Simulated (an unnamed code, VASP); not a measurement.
## Ru: VASP beside the unnamed code

Contents of INCAR:

```
ALGO     = Fast           # electronic algorithm
EDIFF    = 1E-6           # SCF threshold, eV
ENCUT    = 520            # plane-wave cutoff, eV
GGA      = PE             # functional
ISIF     = 2              # what is computed and relaxed
ISMEAR   = 0              # smearing method
LASPH    = T              # aspherical terms in the spheres
LCHARG   = F              # write CHGCAR
LREAL    = F              # projectors in reciprocal space
LWAVE    = F              # write WAVECAR
NBANDS   = 21             # bands
NELM     = 80             # most SCF steps
PREC     = Accurate       # precision mode
SIGMA    = 0.15           # smearing width, eV
```

Contents of KPOINTS:

```
k-points
0
Gamma
  30 30 16
```

POSCAR

```
Ru
1.0
    2.4922510793      0.0000000000      0.0000000000
   -1.2461255397      2.1583527473      0.0000000000
    0.0000000000      0.0000000000      5.1180472516
Ru
2
Direct
    0.3333333333      0.6666666667      0.2500000000
    0.6666666667      0.3333333333      0.7500000000
```

Input for the unnamed code:

```yaml
crystal:
  lattice:
    - [2.4922510793, 0.0, 0.0]
    - [-1.2461255397, 2.1583527473, 0.0]
    - [0.0, 0.0, 5.1180472516]
  atoms:
    - { symbol: Ru, position: [0.3333333333, 0.6666666667, 0.25] }
    - { symbol: Ru, position: [0.6666666667, 0.3333333333, 0.75] }
basis:
  ecutwfc: 420
kpoints:
  mp_grid: { grid: [30, 30, 16] }
hamiltonian:
  xc: pbe
scf:
  occupations: { method: gaussian, width: 0.15 }
output:
  forces: true
  stress: true
  eigenvalues: true
```

Alike in both runs: task single point; functional PBE; k mesh 30 × 30 × 16; occupations gaussian, width 0.15 eV; no spin polarisation.

```csv
,VASP,unnamed code
version,VASP 6.6.1,unnamed code
potentials or method,"VASP PAW PBE potentials, release 64 (Ru_pv)","scalar-relativistic, plane waves, PAW"
plane-wave cutoff (eV),520,420
valence electrons in the cell,28,32
```

|  | VASP | unnamed code | unnamed code less VASP |
| --- | --- | --- | --- |
| gap on the k mesh at the Fermi level (eV) | none | none | - |
| pressure (GPa) | 24.0 | 23.7 | -0.28 |
| traceless stress, the component that is largest in VASP (GPa) | -60.65 | -60.49 | +0.159 |

A gap of «none» marks a metal or a gap that the smearing closes. VASP's potentials hold 28 valence electrons a cell and the unnamed code's 32, so a difference there can come from the potentials and not from the codes.

Cost of the runs:

- unnamed code: 46 s of wall time on 1 thread of an Intel Xeon at 2.5 GHz (Skylake/Cascade Lake), started by `dft run input.yaml --threads 1 --pin off --max-ram 2560MiB --backend cpu --events-out ev --progress --plain --runs-dir out`.

Each time is that of a single run on a host shared with other jobs, which can slow it. A time includes anything else that the run computed. The unnamed code was a development build. These times show the scale of the cost.
